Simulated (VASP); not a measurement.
Here is a VASP 6.6.1 calculation.

File INCAR:

```
PREC = Accurate ; ENCUT = 500
EDIFF = 1E-6 ; ISMEAR = 0
SIGMA = 0.1 ; LREAL = False
LASPH = True ; NELM = 120
ALGO = Normal ; ISIF = 2
LWAVE = False ; LCHARG = False
GGA = PE ; NBANDS = 29
GGA_COMPAT = False
```

File KPOINTS:

```
Automatic mesh
0
Gamma
  6 6 6
```

File POSCAR:

```
RbAg3
1.0
   -2.2376556161      2.2376556161      4.9983995581
    2.2376556161     -2.2376556161      4.9983995581
    2.2376556161      2.2376556161     -4.9983995581
Rb Ag
1 3
Direct
    0.0000000000      0.0000000000      0.0000000000
    0.5000000000      0.5000000000      0.0000000000
    0.2500000000      0.7500000000      0.5000000000
    0.7500000000      0.2500000000      0.5000000000
```

Potentials or basis: VASP PAW PBE potentials, release 64 (Rb_sv, Ag).

Command:

```bash
$ cat potpaw_PBE.64/Rb_sv/POTCAR potpaw_PBE.64/Ag/POTCAR > POTCAR
$ mpirun -np 1 vasp_std > vasp.out
```

Q: Predict the band gap on the k mesh.

A: Zero (bands 21 and 22 overlap by 2.27 eV).

Q: What does it give for the pressure?

A: -0.1 GPa.

Stress tensor (GPa, compression positive):
```
 0.38  0.00  0.00
 0.00  0.38  0.00
 0.00  0.00 -0.96
```

Cost: the PBE single point behind this (4 atoms in its input) needed 2 min (wall time) on one MPI rank of Intel Xeon (Emerald Rapids). The host was shared with other jobs, which can slow a run.
